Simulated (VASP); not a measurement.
Here is a VASP 6.6.1 calculation.

File INCAR:

```
SYSTEM = Mo
ALGO = Normal
EDIFF = 1E-6
ENCUT = 500
GGA = PS
GGA_COMPAT = .FALSE.
ISIF = 2
ISMEAR = 0
LASPH = .TRUE.
LCHARG = .TRUE.
LELF = .TRUE.
LREAL = .FALSE.
LVHAR = .TRUE.
LWAVE = .FALSE.
NBANDS = 13
NELM = 120
PREC = Accurate
SIGMA = 0.1
```

KPOINTS

```
k-points
0
G
  18 18 18
  0 0 0
```

File POSCAR:

```
Mo
1.0
   -1.5647222830      1.5647222830      1.5647222830
    1.5647222830     -1.5647222830      1.5647222830
    1.5647222830      1.5647222830     -1.5647222830
Mo
1
Direct
    0.0000000000      0.0000000000      0.0000000000
```

Potentials or basis: VASP PAW PBE potentials, release 64 (Mo_sv).

Run with:

```sh
$ cat potpaw_PBE.64/Mo_sv/POTCAR > POTCAR
$ mpirun -np 1 vasp_std > vasp.out
```

Task: Estimate the band gap on the k mesh.

Result: Zero (bands 7 and 8 overlap by 5.53 eV).

Task: Estimate the pressure.

Result: 0.5 GPa.

Caveat: the PAW data sets were made with another functional, which shifts forces and pressure a little.

Run time: the PBEsol single point behind this took 58 s (wall time) on one MPI rank of Intel Xeon 8481C. The host was shared with other jobs.
